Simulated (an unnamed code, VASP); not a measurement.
# BaHfO3: VASP beside the unnamed code

```
Ba Hf O
1.0
     4.20662    0.00000    0.00000
     0.00000    4.20662    0.00000
     0.00000    0.00000    4.20662
Ba Hf O
1 1 3
Direct
  0.50000 0.50000 0.50000
  0.00000 0.00000 0.00000
  0.00000 0.50000 0.00000
  0.50000 0.00000 0.00000
  0.00000 0.00000 0.50000
```

Alike in both runs: functional PBE; k mesh 6 × 6 × 6; occupations gaussian, width 0.02 eV; no spin polarisation.

The unnamed code relaxed the structure, and its values are those at the end. VASP's run is a single point on that final structure, the one shown.

|  | VASP | unnamed code |
| --- | --- | --- |
| version | VASP 6.6.1 | unnamed code |
| potentials or method | VASP PAW PBE potentials, release 64 (Ba_sv, Hf_pv, O) | scalar-relativistic, plane waves, PAW |
| plane-wave cutoff (eV) | 520 | 420 |
| valence electrons in the cell | 38 | 54 |

The unnamed code gave:

* gap on the k mesh at the Fermi level (eV): 3.62
* least direct gap on the mesh (eV): 3.76
* pressure (GPa): 0.0

Question: Which values does VASP return?

Answer: gap on the k mesh at the Fermi level (eV): 3.53; least direct gap on the mesh (eV): 3.78; pressure (GPa): -0.6.

VASP's potentials hold 38 valence electrons a cell and the unnamed code's 54, so a difference there can come from the potentials and not from the codes.

Neither program's run includes spin-orbit coupling.

Time and hardware:

|  | VASP | unnamed code |
| --- | --- | --- |
| wall time | not given | 10 s |
| run on | 1 core | 4 threads |
| processor | Intel Xeon 8259CL | Intel Xeon Platinum 8488C (Sapphire Rapids) |
| launch command | `mpirun -np 1 vasp_std > vasp.out` | `dft run input.yaml --threads 4 --pin off --max-ram 12288MiB --backend cpu --events-out ev --progress --plain --runs-dir out` |

Each run was timed once on a host shared with other jobs, which can slow it. The unnamed code's time covers its whole relaxation, of 7 steps. The unnamed code was a development build.
